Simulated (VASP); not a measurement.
CdInS2, 4 atoms in the cell. It takes space group P-3m1 (No. 164, trigonal). The conventional cell has a = 3.934 Å, b = 3.934 Å, c = 6.858 Å, α = 90.00°, β = 90.00°, γ = 120.00°. Within 3.7 Å of Cd (site symmetry -3m) lie 6 S at 2.80 Å and 2 In at 3.43 Å. Within 4.0 Å of In (site symmetry -3m) lie 6 S at 2.89 Å and 2 Cd at 3.43 Å and 6 In at 3.93 Å. S (site symmetry 3m) has 3 Cd at 2.80 Å and 3 In at 2.89 Å within 3.7 Å. 

```yaml
Program: VASP 6.6.1
Task: single point
Functional: PBE
Potentials_or_basis: VASP PAW PBE potentials, release 64 (Cd, In_d, S)
Cutoff: 520 eV
k_mesh: 6 × 6 × 3
Occupations: methfessel-paxton, width 0.1 eV
Spin: no spin polarisation
Dipole_correction: no
Further_INCAR_settings: ALGO = Normal; EDIFF = 1e-06; NBANDS = 26
```

Potentials or basis: VASP PAW PBE potentials, release 64 (Cd, In_d, S).

Run with:

```console
$ cat potpaw_PBE.64/Cd/POTCAR potpaw_PBE.64/In_d/POTCAR potpaw_PBE.64/S/POTCAR > POTCAR
$ mpirun -np 1 vasp_std > vasp.out
```

Hardware: 1 thread of Intel Xeon 8481C (shared host).

How long does it take, and how much memory?

Wall time 42 s on 1 thread of Intel Xeon 8481C (shared host), peak memory 0.23 GiB. Counts: scf iterations 13, k points 17.
